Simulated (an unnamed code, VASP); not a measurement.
Two plane-wave programs on Si4HO8

```
Si O H
1.0
    10.64000    0.00000    0.00000
    -2.66000    4.60726    0.00000
     0.00000    0.00000   18.00000
Si O H
8 16 2
Direct
  0.16667 0.66667 0.64278
  0.16667 0.66667 0.41000
  0.33333 0.33333 0.59000
  0.33333 0.33333 0.41000
  0.66667 0.66667 0.59000
  0.66667 0.66667 0.41000
  0.83333 0.33333 0.59000
  0.83333 0.33333 0.41000
  0.16667 0.66667 0.73333
  0.33333 0.33333 0.50000
  0.25000 0.00000 0.61722
  0.25000 0.00000 0.38278
  0.00000 0.50000 0.61722
  0.00000 0.50000 0.38278
  0.25000 0.50000 0.61722
  0.25000 0.50000 0.38278
  0.66667 0.66667 0.50000
  0.83333 0.33333 0.50000
  0.75000 0.00000 0.61722
  0.75000 0.00000 0.38278
  0.50000 0.50000 0.61722
  0.50000 0.50000 0.38278
  0.75000 0.50000 0.61722
  0.75000 0.50000 0.38278
  0.26342 0.72913 0.75199
  0.16667 0.66667 0.49167
```

Alike in both runs: task relaxation of the atoms; functional PBE; k mesh 2 × 4 × 1; no spin polarisation.

```csv
,VASP,unnamed code
version,VASP 6.6.1,unnamed code
potentials or method,"VASP PAW PBE potentials, release 64 (Si, O, H)","scalar-relativistic, plane waves, PAW"
plane-wave cutoff (eV),520,420
occupations,"gaussian, width 0.01 eV",fixed
valence electrons in the cell,130,130
```

```csv
,VASP,unnamed code,unnamed code less VASP
"gap on the k mesh at the Fermi level, each at its own relaxed structure (eV)",5.59,5.60,+0.006
```

The unnamed code's warnings: xc potential rough in thin density.

Cost of the runs:

- unnamed code: 42 s of wall time on 4 threads of an Intel Xeon 6975P-C (Granite Rapids), started by `dft run input.yaml --threads 4 --pin off --max-ram 7168MiB --backend cpu --events-out ev --progress --plain --runs-dir out`.

Each run was timed once on a host shared with other jobs, which can slow it. The unnamed code's time covers its whole relaxation, of 11 steps. The unnamed code was a development build.
